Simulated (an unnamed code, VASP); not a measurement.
# Two plane-wave programs on BeTe6Br

Contents of INCAR:

```
SYSTEM = BeTe6Br
  PREC = Accurate
  ENCUT = 600
  EDIFF = 1E-7
  ISMEAR = 0
  SIGMA = 0.1
  LREAL = .FALSE.
  LASPH = .TRUE.
  NELM = 100
  ALGO = Normal
  ISIF = 3
  LWAVE = .FALSE.
  LCHARG = .FALSE.
  GGA = PE
  IBRION = 2
  NSW = 90
  EDIFFG = -0.04
```

File KPOINTS:

```
regular mesh
0
G
  4 4 4
  0 0 0
```

File POSCAR:

```
BeTe6Br
1.0
    0.0000000000      5.3089469700      5.3089469700
    5.3089469700      0.0000000000      5.3089469700
    5.3089469700      5.3089469700      0.0000000000
Be Te Br
1 6 1
Direct
    0.5000000000      0.5000000000      0.5000000000
    0.5000000000      0.0000000000      0.0000000000
    0.0000000000      0.5000000000      0.5000000000
    0.0000000000      0.5000000000      0.0000000000
    0.5000000000      0.0000000000      0.5000000000
    0.0000000000      0.0000000000      0.5000000000
    0.5000000000      0.5000000000      0.0000000000
    0.0000000000      0.0000000000      0.0000000000
```

Input for the unnamed code:

```yaml
crystal:
  lattice:
    - [0.0, 5.30894697, 5.30894697]
    - [5.30894697, 0.0, 5.30894697]
    - [5.30894697, 5.30894697, 0.0]
  atoms:
    - { symbol: Be, position: [0.5, 0.5, 0.5] }
    - { symbol: Te, position: [0.5, 0.0, 0.0] }
    - { symbol: Te, position: [0.0, 0.5, 0.5] }
    - { symbol: Te, position: [0.0, 0.5, 0.0] }
    - { symbol: Te, position: [0.5, 0.0, 0.5] }
    - { symbol: Te, position: [0.0, 0.0, 0.5] }
    - { symbol: Te, position: [0.5, 0.5, 0.0] }
    - { symbol: Br, position: [0.0, 0.0, 0.0] }
basis:
  ecutwfc: 420
kpoints:
  mp_grid: { grid: [4, 4, 4] }
hamiltonian:
  xc: pbe
scf:
  occupations: { method: gaussian, width: 0.1 }
  lower_state_search: "off"
output:
  forces: true
  stress: true
  eigenvalues: true
relax:
  adjacent_minimum: "off"
  f_tol: 0.04
  max_steps: 70
  cell: { stress_tol: 0.4 }
```

Alike in both runs: task relaxation of cell and atoms; functional PBE; k mesh 4 × 4 × 4; occupations gaussian, width 0.1 eV; no spin polarisation.

|  | VASP | unnamed code |
| --- | --- | --- |
| version | VASP 6.6.1 | unnamed code |
| potentials or method | VASP PAW PBE potentials, release 64 (Be, Te, Br), cutoff 600 eV | scalar-relativistic, plane waves, PAW |
| valence electrons in the cell | 45 | 105 |

|  | VASP | unnamed code | unnamed code less VASP |
| --- | --- | --- | --- |
| gap on the k mesh at the Fermi level, each at its own relaxed structure (eV) | none | none | - |
| relaxed volume (Å³/atom) | 26.43 | 26.50 | +0.072 |
| relaxed length of the cell vector where the two differ most in proportion (Å) | 6.687 | 6.693 | +0.0061 |

A gap of «none» marks a metal or a gap that the smearing closes. VASP's potentials hold 45 valence electrons a cell and the unnamed code's 105, so a difference there can come from the potentials and not from the codes.

Spin-orbit coupling is off throughout. Noted on VASP's run: the volume moved by over 15 %.

Time and hardware:

- unnamed code: 58 s of wall time on 1 thread of an Arm Neoverse V2, started by `dft run input.yaml --threads 1 --pin off --max-ram 2048MiB --backend cpu --events-out ev --progress --plain --runs-dir out`.

Each run was timed once on a host shared with other jobs, which can slow it. The unnamed code's time covers its whole relaxation, of 6 steps. The unnamed code was a development build. These times show the scale of the cost.
